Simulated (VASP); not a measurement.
Runs of VASP 6.6.1 on Yb. The structure is that of space group Im-3m (No. 229), or close to it. The cells are those of the table. This isn't the form of Yb at room conditions, which is fcc.

```csv
task,level,U,cell,k mesh,gap on the mesh (eV),pressure (GPa)
single point,PBE,-,"a = 3.531 Å, angles 109.5°, 1 atom",15 × 15 × 15,none,0.0
electric field gradients,PBE+U,Yb f U = 1.0 eV,"a = 3.555 Å, angles 109.5°, 1 atom",15 × 15 × 15,none,0.3
single point,PBE,-,"a = 3.507 Å, angles 109.5°, 1 atom",15 × 15 × 15,none,0.5
single point,PBE,-,"a = 3.578 Å, angles 109.5°, 1 atom","15 × 15 × 15, shifted",none,-0.3
electric field gradients,PBE,-,"a = 3.602 Å, angles 109.5°, 1 atom",15 × 15 × 15,none,-1.0
single point,PBE,-,"a = 3.602 Å, angles 109.5°, 1 atom",15 × 15 × 15,none,(b)
electric field gradients,PBE,-,"a = 3.555 Å, angles 109.5°, 1 atom",15 × 15 × 15,none,-0.3
electric field gradients,PBE,-,"a = 3.531 Å, angles 109.5°, 1 atom",15 × 15 × 15,none,(a)
```

Alike in all rows: potentials or basis VASP PAW PBE potentials, release 64 (Yb); no spin polarisation; cutoff (eV) 520; smearing fermi-dirac 0.05 eV.

**Question.** Estimate the missing entries.

**Answer.** (a) 0.1; (b) -0.4.

Caveats: spin-orbit coupling is left out, which moves the levels of the heavy elements; U without spin polarisation on a metal has little footing (at least some runs).

A k mesh can miss the band edges, and the runs leave out spin-orbit coupling on Yb.

A gap of «none» marks levels without a gap at the run's occupations.

Cost: 8 timed runs behind this needed 2.2 to 3.7 min of wall time each (median 2.9 min), on one MPI rank of Intel Xeon Platinum 8488C (Sapphire Rapids). Launch command: `mpirun -np 1 vasp_std > vasp.out`. The hosts were shared with other jobs.
